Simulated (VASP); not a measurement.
# ReB3 (Pm-3m) in VASP: notebook

Runs on ReB3. Level: PBE. Tasks: single point.

Everything below comes from runs of VASP 6.6.1. Logs are shortened: lines on timing, memory, paths and dates and some standing lists are left out, and cuts for length are marked.

## (1) The cell of the first run

It takes space group Pm-3m (No. 221, cubic). The conventional cell has a = 4.115 Å, b = 4.115 Å, c = 4.115 Å, α = 90.00°, β = 90.00°, γ = 90.00°. Re (site symmetry m-3m) has 6 B at 2.06 Å within 2.7 Å. B (site symmetry 4/mmm) has 2 Re at 2.06 Å within 2.7 Å.

## (2) Single point, PBE

Contents of INCAR:

```
SYSTEM = ReB3
ALGO     = Normal         ! electronic algorithm
EDIFF    = 1E-6           ! SCF threshold, eV
ENCUT    = 600            ! plane-wave cutoff, eV
GGA      = PE             ! functional
GGA_COMPAT= .False.      
ISIF     = 2              ! what is computed and relaxed
ISMEAR   = 0              ! smearing method
LASPH    = .True.         ! aspherical terms in the spheres
LCHARG   = .False.        ! write CHGCAR
LREAL    = .False.        ! projectors in reciprocal space
LWAVE    = .False.        ! write WAVECAR
NBANDS   = 16             ! bands
NELM     = 120            ! most SCF steps
PREC     = Accurate       ! precision mode
SIGMA    = 0.1            ! smearing width, eV
```

Contents of KPOINTS:

```
k-points
0
Gamma
  12 12 12
  0 0 0
```

Contents of POSCAR:

```
ReB3
1.0
    4.1149759997      0.0000000000      0.0000000000
    0.0000000000      4.1149759997      0.0000000000
    0.0000000000      0.0000000000      4.1149759997
Re B
1 3
Direct
    0.0000000000      0.0000000000      0.0000000000
    0.5000000000      0.0000000000      0.0000000000
    0.0000000000      0.5000000000      0.0000000000
    0.0000000000      0.0000000000      0.5000000000
```

Potentials or basis: VASP PAW PBE potentials, release 64 (Re, B).

On the command line:

```
cat potpaw_PBE.64/Re/POTCAR potpaw_PBE.64/B/POTCAR > POTCAR
mpirun -np 1 vasp_std > vasp.out
```

OUTCAR:

```text
SYSTEM = ReB3
   EDIFF = 1E-6
   ENCUT = 600
   GGA = PE
   ISIF = 2
   ISMEAR = 0
   LASPH = .True.
   LREAL = .False.
   NELM = 120
   PREC = Accurate

 ion  position               nearest neighbor table
   1  0.000  0.000  0.000-   2 2.06   3 2.06   4 2.06   4 2.06   3 2.06   2 2.06
   2  0.500  0.000  0.000-   1 2.06   1 2.06
   3  0.000  0.500  0.000-   1 2.06   1 2.06
   4  0.000  0.000  0.500-   1 2.06   1 2.06

  LATTYP: Found a simple cubic cell.
 ALAT       =     4.1149759997

  Lattice vectors:

 A1 = (   4.1149759997,   0.0000000000,   0.0000000000)
 A2 = (   0.0000000000,   4.1149759997,   0.0000000000)
 A3 = (   0.0000000000,   0.0000000000,   4.1149759997)

Analysis of symmetry for initial positions (statically):
=====================================================================
 Subroutine PRICEL returns:
 Original cell was already a primitive cell.

 Routine SETGRP: Setting up the symmetry group for a
 simple cubic supercell.

 Subroutine GETGRP returns: Found 48 space group operations
 (whereof 48 operations were pure point group operations)
 out of a pool of 48 trial point group operations.

The static configuration has the point symmetry O_h .

Analysis of symmetry for dynamics (positions and initial velocities):
=====================================================================
 Subroutine PRICEL returns:
 Original cell was already a primitive cell.

 Routine SETGRP: Setting up the symmetry group for a
 simple cubic supercell.

 Subroutine GETGRP returns: Found 48 space group operations
 (whereof 48 operations were pure point group operations)
 out of a pool of 48 trial point group operations.

The dynamic configuration has the point symmetry O_h .

 Subroutine INISYM returns: Found 48 space group operations
 (whereof 48 operations are pure point group operations),
 and found     1 'primitive' translations

----------------------------------------------------------------------------------------

                                     Primitive cell

  volume of cell :      69.6790

  direct lattice vectors                    reciprocal lattice vectors
     4.114976000  0.000000000  0.000000000     0.243014783  0.000000000  0.000000000
     0.000000000  4.114976000  0.000000000     0.000000000  0.243014783  0.000000000
     0.000000000  0.000000000  4.114976000     0.000000000  0.000000000  0.243014783

  length of vectors
     4.114976000  4.114976000  4.114976000     0.243014783  0.243014783  0.243014783

  position of ions in fractional coordinates (direct lattice)
     0.000000000  0.000000000  0.000000000
     0.500000000  0.000000000  0.000000000
     0.000000000  0.500000000  0.000000000
     0.000000000  0.000000000  0.500000000

  ion indices of the primitive-cell ions
   primitive index   ion index
                 1           1
                 2           2
                 3           3
                 4           4

----------------------------------------------------------------------------------------

 KPOINTS: k-points

Automatic generation of k-mesh.
 Grid dimensions read from file:
 generate k-points for:   12   12   12

 Generating k-lattice:

  Cartesian coordinates                     Fractional coordinates (reciprocal lattice)
     0.020251232  0.000000000  0.000000000     0.083333333  0.000000000  0.000000000
     0.000000000  0.020251232  0.000000000     0.000000000  0.083333333  0.000000000
     0.000000000  0.000000000  0.020251232     0.000000000  0.000000000  0.083333333

  Length of vectors
     0.020251232  0.020251232  0.020251232

  Shift w.r.t. Gamma in fractional coordinates (k-lattice)
     0.000000000  0.000000000  0.000000000

 Subroutine IBZKPT returns following result:
 ===========================================

 Found     84 irreducible k-points:

 Following reciprocal coordinates:
            Coordinates               Weight
  0.000000  0.000000  0.000000      1.000000
  0.083333  0.000000  0.000000      6.000000
  0.166667  0.000000  0.000000      6.000000
  0.250000  0.000000  0.000000      6.000000
  0.333333  0.000000  0.000000      6.000000
  0.416667  0.000000  0.000000      6.000000
[... 16 lines left out ...]
  0.333333  0.333333  0.000000     12.000000
  0.416667  0.333333  0.000000     24.000000
 [... further k-points ...]
   k-points           NKPTS =     84   k-points in BZ     NKDIM =     84   number of bands    NBANDS=     16
   number of dos      NEDOS =    301   number of ions     NIONS =      4
   total plane-waves  NPLWV =  46656
   dimension x,y,z NGX =    36 NGY =   36 NGZ =   36
   dimension x,y,z NGXF=    72 NGYF=   72 NGZF=   72
   ions per type =               1   3
   NGX,Y,Z   is equivalent  to a cutoff of  14.54, 14.54, 14.54 a.u.
   NGXF,Y,Z  is equivalent  to a cutoff of  29.09, 29.09, 29.09 a.u.
 SYSTEM =  ReB3
   PREC   = accura    normal or accurate (medium, high low for compatibility)
   ISTART =      0    job   : 0-new  1-cont  2-samecut
   ICHARG =      2    charge: 1-file 2-atom 10-const
   ISPIN  =      1    spin polarized calculation?
   LNONCOLLINEAR =      F non collinear calculations
   LSORBIT =      F    spin-orbit coupling
   LASPH  =      T    aspherical Exc in radial PAW
   ENCUT  =  600.0 eV  44.10 Ry    6.64 a.u.   8.22  8.22  8.22*2*pi/ulx,y,z
   NELM   =    120;   NELMIN=  2; NELMDL= -5     # of ELM steps
   EDIFF  = 0.1E-05   stopping-criterion for ELM
   LREAL  =      F    real-space projection
   EDIFFG = 0.1E-04   stopping-criterion for IOM
   NSW    =      0    number of steps for IOM
   IBRION =     -1    ionic relax: 0-MD 1-quasi-New 2-CG
   NFREE  =      0    steps in history (QN), initial steepest desc. (CG)
   ISIF   =      2    stress and relaxation
   ISYM   =      2    0-nonsym 1-usesym 2-fastsym
   POTIM  = 0.5000    time-step for ionic-motion
   TEBEG  =    0.0;   TEEND  =   0.0 temperature during run
   PSTRESS=    0.0 pullay stress
   NELECT =      16.0000    total number of electrons
   NUPDOWN=      -1.0000    fix difference up-down
   EMIN   =  10.00;   EMAX   =-10.00  energy-range for DOS
   EFERMI =   0.00;   METHOD = LEGACY
   ISMEAR =     0;   SIGMA  =   0.10  broadening in eV -4-tet -1-fermi 0-gaus
   EFERMI_NEDOS =   21; number of points for ismear=-14 and -15
   IALGO  =     38    algorithm
   IMIX   =      4    mixing-type and parameters
     AMIX     =   0.40;   BMIX     =  1.00
     AMIX_MAG =   1.60;   BMIX_MAG =  1.00
  volume/ion in A,a.u.               =      17.42       117.55
  Fermi-wavevector in a.u.,A,eV,Ry     =   1.002492  1.894435 13.673718  1.004990
  Thomas-Fermi vector in A             =   2.134983
   LORBIT       =      0    0 simple, 1 ext, 2 COOP (PROOUT), +10 PAW based schemes
   GGA     = PE    functional components
   LHFCALC =     F    Hartree Fock is set to
   AEXX    =    0.0000 exact exchange contribution
   IVDW    =     0    specifies the selected vdW correction
   LEPSILON=     F    determine dielectric tensor
   LRPA    =     F    only Hartree local field effects (RPA)
 non-spin polarized calculation
 Gauss-broadening in eV      SIGMA  =   0.10
  energy-cutoff  :      600.00
  volume of cell :       69.68
 maximum number of plane-waves:      2360
 NGX is ok and might be reduce to    36

 number of electron      15.9999999 magnetization

 Free energy of the ion-electron system (eV)
  ---------------------------------------------------
  ext. energy  EPLUGINS =         0.00000000
  ---------------------------------------------------
  free energy    TOTEN  =       -26.95244006 eV

  energy without entropy =      -26.94801488  energy(sigma->0) =      -26.95022747

 E-fermi :   0.5982     XC(G=0):  -8.9794

 val. band max:        0.5272704898   @ k =   0.1667   0.1667   0.0833
 cond. band min:       0.6100501245   @ k =   0.0833   0.0833   0.0000
 fundamental gap:      0.0827796346
 Fermi energy:         0.5981698299

 k-point     1 :       0.0000    0.0000    0.0000
  band No.  band energies     occupation
      1      -8.0512      2.00000
      2      -4.9540      2.00000
      3      -4.9540      2.00000
      4       0.2986      1.99998
      5       0.2986      1.99998
      6       0.2986      1.99998
[... 8 lines left out ...]
     15       5.6013      0.00000
     16       7.5011      0.00000

 k-point     2 :       0.0833    0.0000    0.0000
  band No.  band energies     occupation
      1      -8.0011      2.00000
      2      -4.9459      2.00000
      3      -4.9380      2.00000
      4       0.0813      2.00000
      5       0.1278      2.00000
      6       0.1278      2.00000
[... 8 lines left out ...]
     15       5.6357      0.00000
     16       7.5584      0.00000

 k-point     3 :       0.1667    0.0000    0.0000
  band No.  band energies     occupation
      1      -7.8575      2.00000
      2      -4.9235      2.00000
      3      -4.8889      2.00000
      4      -0.4905      2.00000
      5      -0.1877      2.00000
      6      -0.1877      2.00000
[... 8 lines left out ...]
     15       5.7657      0.00000
     16       7.7086      0.00000

 k-point     4 :       0.2500    0.0000    0.0000
  band No.  band energies     occupation
      1      -7.6425      2.00000
      2      -4.8925      2.00000
      3      -4.8027      2.00000
      4      -1.2457      2.00000
      5      -0.5002      2.00000
      6      -0.5002      2.00000
[... 8 lines left out ...]
     15       6.0616      0.00000
     16       7.8737      0.00000
[... 324 lines left out ...]
 k-point    22 :       0.5000    0.2500    0.0000
  band No.  band energies     occupation
      1      -6.6513      2.00000
      2      -4.6285      2.00000
      3      -4.1911      2.00000
      4      -2.9077      2.00000
      5      -1.9209      2.00000
      6      -0.9209      2.00000
[... 8 lines left out ...]
     15       7.0723      0.00000
     16       9.0749      0.00000

 k-point    23 :       0.3333    0.3333    0.0000
  band No.  band energies     occupation
      1      -6.6813      2.00000
      2      -4.5740      2.00000
      3      -4.3800      2.00000
      4      -2.3921      2.00000
      5      -1.7201      2.00000
      6      -1.3146      2.00000
[... 8 lines left out ...]
     15       6.5996      0.00000
     16       9.1090      0.00000

 k-point    24 :       0.4167    0.3333    0.0000
  band No.  band energies     occupation
      1      -6.4616      2.00000
      2      -4.4618      2.00000
      3      -4.1816      2.00000
      4      -2.6852      2.00000
      5      -2.1701      2.00000
      6      -1.5619      2.00000
[... 8 lines left out ...]
     15       6.9465      0.00000
     16       9.2289      0.00000

 [... further k-points ...]

------------------------ aborting loop because EDIFF is reached ----------------------------------------

  FORCE on cell =-STRESS in cart. coord.  units (eV):
  Direction    XX          YY          ZZ          XY          YZ          ZX
  --------------------------------------------------------------------------------------
  -------------------------------------------------------------------------------------
  Total        0.3455379      0.3455379      0.3455379      0.0000000      0.0000000     -0.0000000
  in kB        7.9451909      7.9451909      7.9451909      0.0000000      0.0000000     -0.0000000
  external PRESSURE =       7.9451909 kB  Pullay stress =       0.0000000 kB

 VOLUME and BASIS-vectors are now :
 -----------------------------------------------------------------------------
  energy-cutoff  :      600.00
  volume of cell :       69.68
      direct lattice vectors                 reciprocal lattice vectors
     4.114976000  0.000000000  0.000000000     0.243014783  0.000000000  0.000000000
     0.000000000  4.114976000  0.000000000     0.000000000  0.243014783  0.000000000
     0.000000000  0.000000000  4.114976000     0.000000000  0.000000000  0.243014783

 POSITION                                       TOTAL-FORCE (eV/Angst)
 -----------------------------------------------------------------------------------
      0.00000      0.00000      0.00000         0.000000      0.000000      0.000000
      2.05749      0.00000      0.00000         0.000000      0.000000      0.000000
      0.00000      2.05749      0.00000         0.000000      0.000000      0.000000
      0.00000      0.00000      2.05749         0.000000      0.000000      0.000000
 -----------------------------------------------------------------------------------
    total drift:                                0.000000     -0.000000     -0.000000

  FREE ENERGIE OF THE ION-ELECTRON SYSTEM (eV)
  ---------------------------------------------------
  free  energy   TOTEN  =       -26.9524400641 eV

  energy  without entropy=      -26.9480148806  energy(sigma->0) =      -26.95022747
```

Wall time 77 s (1 thread of Intel Xeon 8481C, shared host); peak memory 0.28 GiB.

What came out:

| Property | Result |
| --- | --- |
| Free energy | -26.9524 eV |
| Pressure | 0.8 GPa |
| Band gap on the k mesh | zero (bands 8 and 9 overlap by 3.88 eV) |

Levels at points of the mesh, in eV from the Fermi level:
| k point | band 5 | band 6 | band 7 | band 8 | band 9 | band 10 | band 11 | band 12 |
| --- | --- | --- | --- | --- | --- | --- | --- | --- |
| (0.00, 0.00, 0.00) | -0.30 | -0.30 | 0.19 | 0.19 | 0.19 | 3.67 | 3.67 | 3.67 |
| (0.50, 0.00, 0.00) | -1.57 | -1.57 | 0.24 | 0.63 | 0.63 | 2.59 | 2.77 | 4.65 |
| (0.50, 0.50, 0.00) | -3.42 | -3.38 | -1.47 | -1.47 | 1.97 | 2.89 | 2.89 | 5.23 |
| (0.50, 0.50, 0.50) | -3.35 | -3.35 | -3.25 | -3.25 | -3.25 | 5.61 | 5.61 | 5.61 |

Caveat: spin-orbit coupling is left out, which moves the levels of the heavy elements.

## (3) Single point, PBE

This run uses another cell than the first one, of 10.67 Å³/atom.

Contents of INCAR:

```
SYSTEM = ReB3
PREC = Accurate ; ENCUT = 600
EDIFF = 1E-6 ; ISMEAR = 0
SIGMA = 0.1 ; LREAL = .False.
LASPH = .True. ; NELM = 120
ALGO = Normal ; ISIF = 2
LWAVE = .False. ; LCHARG = .False.
GGA = PE ; NBANDS = 16
GGA_COMPAT = .False.
```

Contents of KPOINTS:

```
regular mesh
0
Gamma
  6 6 6
  0 0 0
```

Contents of POSCAR:

```
ReB3
1.0
    3.4944876639      0.0000000000      0.0000000000
    0.0000000000      3.4944876639      0.0000000000
    0.0000000000      0.0000000000      3.4944876639
Re B
1 3
Direct
    0.0000000000      0.0000000000      0.0000000000
    0.5000000000      0.0000000000      0.0000000000
    0.0000000000      0.5000000000      0.0000000000
    0.0000000000      0.0000000000      0.5000000000
```

Potentials or basis: VASP PAW PBE potentials, release 64 (Re, B).

On the command line:

```
cat potpaw_PBE.64/Re/POTCAR potpaw_PBE.64/B/POTCAR > POTCAR
mpirun -np 1 vasp_std > vasp.out
```

It took 14 s on 1 thread of Intel Xeon 8481C, shared host; peak memory 0.16 GiB.

Results (log left out):

- Free energy: -18.7772 eV
- Pressure: 139.4 GPa
- Band gap on the k mesh: zero (bands 8 and 9 overlap by 3.85 eV)

Levels at points of the mesh, in eV from the Fermi level:
```csv
k point,band 6,band 7,band 8,band 9,band 10,band 11
"(0.00, 0.00, 0.00)",-1.33,-1.09,-1.09,-1.09,3.24,3.24
"(0.50, 0.00, 0.00)",-4.45,-1.20,0.53,0.53,1.19,3.64
"(0.50, 0.50, 0.00)",-5.31,-4.25,-4.25,3.05,3.05,4.05
"(0.50, 0.50, 0.50)",-5.15,-3.32,-3.32,-3.32,4.90,7.47
```

Caveat: the cell stands under pressure; spin-orbit coupling is left out, which moves the levels of the heavy elements.

The gap in the log of VASP goes by the Fermi energy; the results here count the filled bands.